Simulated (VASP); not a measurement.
Write the native input for VASP 6.6.1 that does the following.

| Property | Result |
| --- | --- |
| Task | single point |
| Functional | PBE |
| Potentials or basis | VASP PAW PBE potentials, release 64 (Fe, S) |
| Cutoff | 600 eV |
| k mesh | 6 × 4 × 6 |
| Occupations | gaussian, width 0.05 eV |
| Spin | collinear spin, zero start |
| Starting moments | [0.0, 0.0, 0.0, 0.0, 0.0, 0.0] μB |
| Hubbard terms | Fe d U = 4.0 eV |
| Dipole correction | no |
| Further INCAR settings | ALGO = Normal; EDIFF = 1e-06; NBANDS = 33 |

The structure of FeS2 lies in POSCAR:

```
FeS2
1.0
    4.4749347827      0.0000000000      0.0000000000
    0.0000000000      5.5016225487      0.0000000000
    0.0000000000      0.0000000000      3.4592135709
Fe S
2 4
Direct
    0.0000000000      0.0000000000      0.0000000000
    0.5000000000      0.5000000000      0.5000000000
    0.1920857608      0.3838914434      0.0000000000
    0.3079142392      0.8838914434      0.5000000000
    0.8079142392      0.6161085566      0.0000000000
    0.6920857608      0.1161085566      0.5000000000
```

One way to write it, as run:

INCAR

```
SYSTEM = FeS2
PREC = Accurate
ENCUT = 600
EDIFF = 1E-6
ISMEAR = 0
SIGMA = 0.05
LREAL = .FALSE.
LASPH = .TRUE.
NELM = 200
ALGO = Normal
ISIF = 2
LWAVE = .FALSE.
LCHARG = .TRUE.
ISPIN = 2
MAGMOM = 0 0 0 0 0 0
LORBIT = 11
LMAXMIX = 4
LDAU = .TRUE.
LDAUTYPE = 2
LDAUL = 2 -1
LDAUU = 4 0
LDAUJ = 0 0
LDAUPRINT = 1
GGA = PE
LELF = .TRUE.
LVHAR = .TRUE.
NBANDS = 33
GGA_COMPAT = .FALSE.
```

KPOINTS

```
Automatic mesh
0
G
  6 4 6
  0 0 0
```

Potentials or basis: VASP PAW PBE potentials, release 64 (Fe, S).

Command:

```sh
$ cat potpaw_PBE.64/Fe/POTCAR potpaw_PBE.64/S/POTCAR > POTCAR
$ mpirun -np 1 vasp_std > vasp.out
```

Results of the run:

The pressure is 0.1 GPa and the largest force is 0.009 eV/Å. The band gap on the k mesh is 1.78 eV (least direct gap 2.25 eV), the net moment is 0.00 μB per cell and the valence electrons inside the program's atomic spheres are Fe 7.47; S 3.67.

Caveat: no moment was typed at the start, so none could form.

It took 9 min on 1 thread of Oxide Virtual Turin-like Processor (shared host), peak memory 0.36 GiB.
